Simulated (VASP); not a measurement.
# BaZrO3 (Pm-3m) in VASP: dielectric tensor with r2SCAN

Aim: the dielectric tensor of BaZrO3 with r2SCAN.

All numbers are computed with VASP 6.6.1; they aren't measurements. Logs are shortened: lines on timing, memory, paths and dates and some standing lists are left out, and cuts for length are marked.

## Step 1: The cell of the first run

The structure is cubic, space group Pm-3m (No. 221). The conventional cell has a = 4.374 Å, b = 4.374 Å, c = 4.374 Å, α = 90.00°, β = 90.00°, γ = 90.00°. Within 4.1 Å of Ba (site symmetry m-3m) lie 12 O at 3.09 Å and 8 Zr at 3.79 Å. Zr (site symmetry m-3m) has 6 O at 2.19 Å within 2.9 Å. O (site symmetry 4/mmm) has 2 Zr at 2.19 Å within 2.9 Å.

## Step 2: Dielectric tensor, r2SCAN (strain +4.0%)

Input file INCAR:

```
SYSTEM = BaZrO3
PREC = Accurate
ENCUT = 520
EDIFF = 1E-8
ISMEAR = 0
SIGMA = 0.01
LREAL = .FALSE.
LASPH = .TRUE.
NELM = 100
ALGO = Normal
ISIF = 2
LWAVE = .FALSE.
LCHARG = .FALSE.
METAGGA = R2SCAN
LMIXTAU = .TRUE.
LCALCEPS = .TRUE.
```

Input file KPOINTS:

```
Automatic mesh
0
G
  6 6 6
  0 0 0
```

Input file POSCAR:

```
BaZrO3
1.0
    4.3735691108      0.0000000000      0.0000000000
    0.0000000000      4.3735691108      0.0000000000
    0.0000000000      0.0000000000      4.3735691108
Ba Zr O
1 1 3
Direct
    0.0000000000      0.0000000000      0.0000000000
    0.5000000000      0.5000000000      0.5000000000
    0.5000000000      0.5000000000      0.0000000000
    0.5000000000      0.0000000000      0.5000000000
    0.0000000000      0.5000000000      0.5000000000
```

Potentials or basis: VASP PAW PBE potentials, release 64 (Ba_sv, Zr_sv, O).

The run is started by

```console
$ cat potpaw_PBE.64/Ba_sv/POTCAR potpaw_PBE.64/Zr_sv/POTCAR potpaw_PBE.64/O/POTCAR > POTCAR
$ mpirun -np 1 vasp_std > vasp.out
```

OUTCAR:

```text
SYSTEM = BaZrO3
   PREC = Accurate
   ENCUT = 520
   EDIFF = 1E-8
   ISMEAR = 0
   LREAL = .FALSE.
   LASPH = .TRUE.
   NELM = 100
   ISIF = 2
   METAGGA = R2SCAN

 ion  position               nearest neighbor table
   1  0.000  0.000  0.000-   3 3.09   4 3.09   5 3.09   4 3.09   5 3.09   3 3.09   5 3.09   5 3.09
                             3 3.09   4 3.09   4 3.09   3 3.09   2 3.79   2 3.79   2 3.79   2 3.79
   2  0.500  0.500  0.500-   3 2.19   4 2.19   5 2.19   3 2.19   4 2.19   5 2.19   1 3.79   1 3.79
                             1 3.79   1 3.79   1 3.79   1 3.79   1 3.79   1 3.79
   3  0.500  0.500  0.000-   2 2.19   2 2.19   1 3.09   1 3.09   1 3.09   1 3.09
   4  0.500  0.000  0.500-   2 2.19   2 2.19   1 3.09   1 3.09   1 3.09   1 3.09
   5  0.000  0.500  0.500-   2 2.19   2 2.19   1 3.09   1 3.09   1 3.09   1 3.09

  LATTYP: Found a simple cubic cell.
 ALAT       =     4.3735691108

  Lattice vectors:

 A1 = (   4.3735691108,   0.0000000000,   0.0000000000)
 A2 = (   0.0000000000,   4.3735691108,   0.0000000000)
 A3 = (   0.0000000000,   0.0000000000,   4.3735691108)

Analysis of symmetry for initial positions (statically):
=====================================================================
 Subroutine PRICEL returns:
 Original cell was already a primitive cell.

 Routine SETGRP: Setting up the symmetry group for a
 simple cubic supercell.

 Subroutine GETGRP returns: Found 48 space group operations
 (whereof 48 operations were pure point group operations)
 out of a pool of 48 trial point group operations.

The static configuration has the point symmetry O_h .

Analysis of symmetry for dynamics (positions and initial velocities):
=====================================================================
 Subroutine PRICEL returns:
 Original cell was already a primitive cell.

 Routine SETGRP: Setting up the symmetry group for a
 simple cubic supercell.

 Subroutine GETGRP returns: Found 48 space group operations
 (whereof 48 operations were pure point group operations)
 out of a pool of 48 trial point group operations.

The dynamic configuration has the point symmetry O_h .

 Subroutine INISYM returns: Found 48 space group operations
 (whereof 48 operations are pure point group operations),
 and found     1 'primitive' translations

----------------------------------------------------------------------------------------

                                     Primitive cell

  volume of cell :      83.6581

  direct lattice vectors                    reciprocal lattice vectors
     4.373569111  0.000000000  0.000000000     0.228646210  0.000000000  0.000000000
     0.000000000  4.373569111  0.000000000     0.000000000  0.228646210  0.000000000
     0.000000000  0.000000000  4.373569111     0.000000000  0.000000000  0.228646210

  length of vectors
     4.373569111  4.373569111  4.373569111     0.228646210  0.228646210  0.228646210

  position of ions in fractional coordinates (direct lattice)
     0.000000000  0.000000000  0.000000000
     0.500000000  0.500000000  0.500000000
     0.500000000  0.500000000  0.000000000
     0.500000000  0.000000000  0.500000000
     0.000000000  0.500000000  0.500000000

  ion indices of the primitive-cell ions
   primitive index   ion index
                 1           1
                 2           2
                 3           3
                 4           4
                 5           5

----------------------------------------------------------------------------------------

 KPOINTS: Automatic mesh

Automatic generation of k-mesh.
 Grid dimensions read from file:
 generate k-points for:    6    6    6

 Generating k-lattice:

  Cartesian coordinates                     Fractional coordinates (reciprocal lattice)
     0.038107702  0.000000000  0.000000000     0.166666667  0.000000000  0.000000000
     0.000000000  0.038107702  0.000000000     0.000000000  0.166666667  0.000000000
     0.000000000  0.000000000  0.038107702     0.000000000  0.000000000  0.166666667

  Length of vectors
     0.038107702  0.038107702  0.038107702

  Shift w.r.t. Gamma in fractional coordinates (k-lattice)
     0.000000000  0.000000000  0.000000000

 Subroutine IBZKPT returns following result:
 ===========================================

 Found     20 irreducible k-points:

 Following reciprocal coordinates:
            Coordinates               Weight
  0.000000  0.000000  0.000000      1.000000
  0.166667  0.000000  0.000000      6.000000
  0.333333  0.000000  0.000000      6.000000
  0.500000  0.000000  0.000000      3.000000
  0.166667  0.166667  0.000000     12.000000
  0.333333  0.166667  0.000000     24.000000
[... 12 lines left out ...]
  0.500000  0.500000  0.333333      6.000000
  0.500000  0.500000  0.500000      1.000000
   k-points           NKPTS =     20   k-points in BZ     NKDIM =     20   number of bands    NBANDS=     24
   number of dos      NEDOS =    301   number of ions     NIONS =      5
   total plane-waves  NPLWV =  46656
   dimension x,y,z NGX =    36 NGY =   36 NGZ =   36
   dimension x,y,z NGXF=    72 NGYF=   72 NGZF=   72
   ions per type =               1   1   3
   NGX,Y,Z   is equivalent  to a cutoff of  13.68, 13.68, 13.68 a.u.
   NGXF,Y,Z  is equivalent  to a cutoff of  27.37, 27.37, 27.37 a.u.
 SYSTEM =  BaZrO3
   PREC   = accura    normal or accurate (medium, high low for compatibility)
   ISTART =      0    job   : 0-new  1-cont  2-samecut
   ICHARG =      2    charge: 1-file 2-atom 10-const
   ISPIN  =      1    spin polarized calculation?
   LNONCOLLINEAR =      F non collinear calculations
   LSORBIT =      F    spin-orbit coupling
   LASPH  =      T    aspherical Exc in radial PAW
   ENCUT  =  520.0 eV  38.22 Ry    6.18 a.u.   8.13  8.13  8.13*2*pi/ulx,y,z
   NELM   =    100;   NELMIN=  2; NELMDL= -5     # of ELM steps
   EDIFF  = 0.1E-07   stopping-criterion for ELM
   LREAL  =      F    real-space projection
   EDIFFG = 0.1E-06   stopping-criterion for IOM
   NSW    =      0    number of steps for IOM
   IBRION =     -1    ionic relax: 0-MD 1-quasi-New 2-CG
   NFREE  =      0    steps in history (QN), initial steepest desc. (CG)
   ISIF   =      2    stress and relaxation
   ISYM   =      2    0-nonsym 1-usesym 2-fastsym
   POTIM  = 0.5000    time-step for ionic-motion
   TEBEG  =    0.0;   TEEND  =   0.0 temperature during run
   PSTRESS=    0.0 pullay stress
   NELECT =      40.0000    total number of electrons
   NUPDOWN=      -1.0000    fix difference up-down
   EMIN   =  10.00;   EMAX   =-10.00  energy-range for DOS
   EFERMI =   0.00;   METHOD = LEGACY
   ISMEAR =     0;   SIGMA  =   0.01  broadening in eV -4-tet -1-fermi 0-gaus
   EFERMI_NEDOS =   21; number of points for ismear=-14 and -15
   IALGO  =     38    algorithm
   IMIX   =      4    mixing-type and parameters
     AMIX     =   0.40;   BMIX     =  1.00
     AMIX_MAG =   1.60;   BMIX_MAG =  1.00
  volume/ion in A,a.u.               =      16.73       112.91
  Fermi-wavevector in a.u.,A,eV,Ry     =   1.280144  2.419121 22.296802  1.638769
  Thomas-Fermi vector in A             =   2.412589
   LORBIT       =      0    0 simple, 1 ext, 2 COOP (PROOUT), +10 PAW based schemes
   METAGGA = R2SCAN    functional components
   LHFCALC =     F    Hartree Fock is set to
   AEXX    =    0.0000 exact exchange contribution
   IVDW    =     0    specifies the selected vdW correction
   LEPSILON=     F    determine dielectric tensor
   LRPA    =     F    only Hartree local field effects (RPA)
   LRPA       =     F
 non-spin polarized calculation
 Gauss-broadening in eV      SIGMA  =   0.01
  energy-cutoff  :      520.00
  volume of cell :       83.66
 maximum number of plane-waves:      2301
 NGX is ok and might be reduce to    36
   NGX = 17   NGY = 17   NGZ = 17

 Total electronic dipole moment: p[elc]=(     0.00000     0.01615    -0.00000 ) |e| Angst

 Total electronic dipole moment: p[elc]=(    -0.00000     0.00000    -0.00000 ) |e| Angst

 number of electron      39.9999978 magnetization

 Free energy of the ion-electron system (eV)
  ---------------------------------------------------
  ext. energy  EPLUGINS =         0.00000000
  ---------------------------------------------------
  free energy    TOTEN  =       -84.68147018 eV

  energy without entropy =      -84.68147018  energy(sigma->0) =      -84.68147018

 E-fermi :   2.7912     XC(G=0): -10.7108

 val. band max:        2.6308119279   @ k =   0.5000   0.5000   0.5000
 cond. band min:   10000.0000000000   @ k =   0.0000   0.0000   0.0000
 fundamental gap:   9997.3691880721
 Fermi energy:         2.7912039911

 k-point     1 :       0.0000    0.0000    0.0000
  band No.  band energies     occupation
      1     -46.7206      2.00000
      2     -24.0112      2.00000
      3     -24.0112      2.00000
      4     -24.0112      2.00000
      5     -23.7975      2.00000
      6     -14.4781      2.00000
[... 16 lines left out ...]
     23   10000.0000      0.00000
     24   10000.0000      0.00000

 k-point     2 :       0.1667    0.0000    0.0000
  band No.  band energies     occupation
      1     -46.7201      2.00000
      2     -24.0658      2.00000
      3     -24.0103      2.00000
      4     -24.0103      2.00000
      5     -23.7729      2.00000
      6     -14.4602      2.00000
[... 16 lines left out ...]
     23   10000.0000      0.00000
     24   10000.0000      0.00000

 k-point     3 :       0.3333    0.0000    0.0000
  band No.  band energies     occupation
      1     -46.7193      2.00000
      2     -24.1581      2.00000
      3     -24.0086      2.00000
      4     -24.0086      2.00000
      5     -23.7388      2.00000
      6     -14.4965      2.00000
[... 16 lines left out ...]
     23   10000.0000      0.00000
     24   10000.0000      0.00000
[... 514 lines left out ...]
 k-point    23 :       0.0000    0.0000    0.5000
  band No.  band energies     occupation
      1     -46.7188      2.00000
      2     -24.1999      2.00000
      3     -24.0077      2.00000
      4     -24.0077      2.00000
      5     -23.7252      2.00000
      6     -14.5251      2.00000
[... 16 lines left out ...]
     23   10000.0000      0.00000
     24   10000.0000      0.00000

 k-point    24 :       0.0000    0.1667    0.1667
  band No.  band energies     occupation
      1     -46.7197      2.00000
      2     -24.0723      2.00000
      3     -24.0483      2.00000
      4     -24.0095      2.00000
      5     -23.7585      2.00000
      6     -14.4133      2.00000
[... 16 lines left out ...]
     23   10000.0000      0.00000
     24   10000.0000      0.00000

 [... further k-points ...]

------------------------ aborting loop because EDIFF is reached ----------------------------------------

            Ionic dipole moment: p[ion]=(   -52.48283   -52.48283   -52.48283 ) |e| Angst

 Total electronic dipole moment: p[elc]=(     0.00000     0.00000     0.01615 ) |e| Angst

 MACROSCOPIC STATIC DIELECTRIC TENSOR (including local field effects)
 ------------------------------------------------------
           4.493596    -0.000000    -0.000000
          -0.000000     4.493596    -0.000000
           0.000000     0.000000     4.493596
 ------------------------------------------------------

 PIEZOELECTRIC TENSOR (including local field effects) (e Angst)
          XX          YY          ZZ          XY          YZ          ZX
  --------------------------------------------------------------------------------
  x     0.00000     0.00000     0.00000     0.00000     0.00000     0.00000
  y     0.00000     0.00000     0.00000     0.00000     0.00000     0.00000
  z     0.00000     0.00000     0.00000     0.00000     0.00000     0.00000

 PIEZOELECTRIC TENSOR (including local field effects) (C/m^2)
          XX          YY          ZZ          XY          YZ          ZX
  --------------------------------------------------------------------------------
  x     0.00000     0.00000     0.00000     0.00000     0.00000     0.00000
  y     0.00000     0.00000     0.00000     0.00000     0.00000     0.00000
  z     0.00000     0.00000     0.00000     0.00000     0.00000     0.00000

 BORN EFFECTIVE CHARGES (including local field effects) (in |e|, cummulative output)
 ---------------------------------------------------------------------------------
 ion    1
    1     2.63789     0.00000     0.00000
    2    -0.00000     2.63789     0.00000
    3     0.00000     0.00000     2.63789
 ion    2
    1     6.03178     0.00000    -0.00000
    2     0.00000     6.03178    -0.00000
    3    -0.00000    -0.00000     6.03178
 ion    3
    1    -1.93292     0.00000    -0.00000
    2     0.00000    -1.93292     0.00000
    3     0.00000     0.00000    -4.80383
 ion    4
    1    -1.93292     0.00000    -0.00000
    2    -0.00000    -4.80383     0.00000
    3     0.00000    -0.00000    -1.93292
 ion    5
    1    -4.80383    -0.00000    -0.00000
    2     0.00000    -1.93292    -0.00000
    3     0.00000     0.00000    -1.93292

  FORCE on cell =-STRESS in cart. coord.  units (eV):
  Direction    XX          YY          ZZ          XY          YZ          ZX
  --------------------------------------------------------------------------------------
  -------------------------------------------------------------------------------------
  Total       -7.4390316     -7.4390316     -7.4390316     -0.0000000      0.0000000     -0.0000000
  in kB     -142.4685497   -142.4685497   -142.4685497     -0.0000000      0.0000000     -0.0000000
  external PRESSURE =    -142.4685497 kB  Pullay stress =       0.0000000 kB

 VOLUME and BASIS-vectors are now :
 -----------------------------------------------------------------------------
  energy-cutoff  :      520.00
  volume of cell :       83.66
      direct lattice vectors                 reciprocal lattice vectors
     4.373569111  0.000000000  0.000000000     0.228646210  0.000000000  0.000000000
     0.000000000  4.373569111  0.000000000     0.000000000  0.228646210  0.000000000
     0.000000000  0.000000000  4.373569111     0.000000000  0.000000000  0.228646210

 POSITION                                       TOTAL-FORCE (eV/Angst)
 -----------------------------------------------------------------------------------
      0.00000      0.00000      0.00000         0.000000      0.000000      0.000000
      2.18678      2.18678      2.18678         0.000000      0.000000      0.000000
      2.18678      2.18678      0.00000         0.000000      0.000000      0.000000
      2.18678      0.00000      2.18678         0.000000      0.000000      0.000000
      0.00000      2.18678      2.18678         0.000000      0.000000      0.000000
 -----------------------------------------------------------------------------------
    total drift:                                0.000000      0.000000      0.000000

  FREE ENERGIE OF THE ION-ELECTRON SYSTEM (eV)
  ---------------------------------------------------
  free  energy   TOTEN  =       -84.6814701844 eV

  energy  without entropy=      -84.6814701844  energy(sigma->0) =      -84.68147018
```

It took 70 min on 1 thread of Intel Xeon 6975P-C (Granite Rapids), shared host; peak memory 0.52 GiB.

What came out:

| Quantity | Value |
| --- | --- |
| Band gap on the k mesh | 3.36 eV (least direct gap 3.70 eV) |
| Electronic dielectric tensor (diagonal) | 4.49 |
| Born charges (mean of the diagonal) | Ba +2.64; Zr +6.03; O -2.89 e |

Electronic dielectric tensor:
```
4.49 0.00 0.00
0.00 4.49 0.00
0.00 0.00 4.49
```

Born effective charge tensors (e):
atom 1, Ba
```
2.64 0.00 0.00
0.00 2.64 0.00
0.00 0.00 2.64
```
atom 2, Zr
```
6.03 0.00 0.00
0.00 6.03 0.00
0.00 0.00 6.03
```
atom 3, O
```
-1.93  0.00  0.00
 0.00 -1.93  0.00
 0.00  0.00 -4.80
```
atom 4, O
```
-1.93  0.00  0.00
 0.00 -4.80  0.00
 0.00  0.00 -1.93
```
atom 5, O
```
-4.80  0.00  0.00
 0.00 -1.93  0.00
 0.00  0.00 -1.93
```

Dipole moments of the cell (e·Å, modulo the quantum): ionic -52.483, -52.483, -52.483; electronic 0.000, 0.000, 0.016

Caveat: the cell differs from its parent crystal (strain +4.0%); the PAW data sets were made with another functional, which shifts forces and pressure a little; spin-orbit coupling is left out, which moves the levels of the heavy elements.

The gap in the log of VASP goes by the Fermi energy; the results here count the filled bands.